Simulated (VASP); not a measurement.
Input of a VASP 6.6.1 run:

INCAR

```
  PREC = Accurate
  ENCUT = 400
  EDIFF = 1E-6
  ISMEAR = -1
  SIGMA = 0.05
  LREAL = F
  LASPH = T
  NELM = 120
  ALGO = Normal
  ISIF = 2
  LWAVE = F
  LCHARG = F
  GGA = CA
  NBANDS = 8
  GGA_COMPAT = F
  NELMDL = -8
```

Contents of KPOINTS:

```
Automatic mesh
0
Gamma
  1 1 1
```

File POSCAR:

```
H
1.0
    9.0000000000      0.0000000000      0.0000000000
    0.0000000000      9.5000000000      0.0000000000
    0.0000000000      0.0000000000     10.0000000000
H
2
Direct
    0.5000000000      0.5000000000      0.4617381805
    0.5000000000      0.5000000000      0.5382618195
```

Potentials or basis: VASP PAW LDA potentials, release 64 (H).

Launch:

```sh
$ cat potpaw_LDA.64/H/POTCAR > POTCAR
$ mpirun -np 1 vasp_gam > vasp.out
```

Problem. What does it give for the gap between the frontier levels?

Solution. 9.96 eV.

Problem. Estimate the largest force.

Solution. 0.042 eV/Å.

Forces on the atoms (eV/Å):
```
H    0.000  0.000 -0.042
H    0.000  0.000  0.042
```

Timing: the LDA single point behind this (2 atoms in its input) needed 18 s of wall time on one MPI rank of Intel Xeon (Emerald Rapids). The host was shared, so the time is rough.
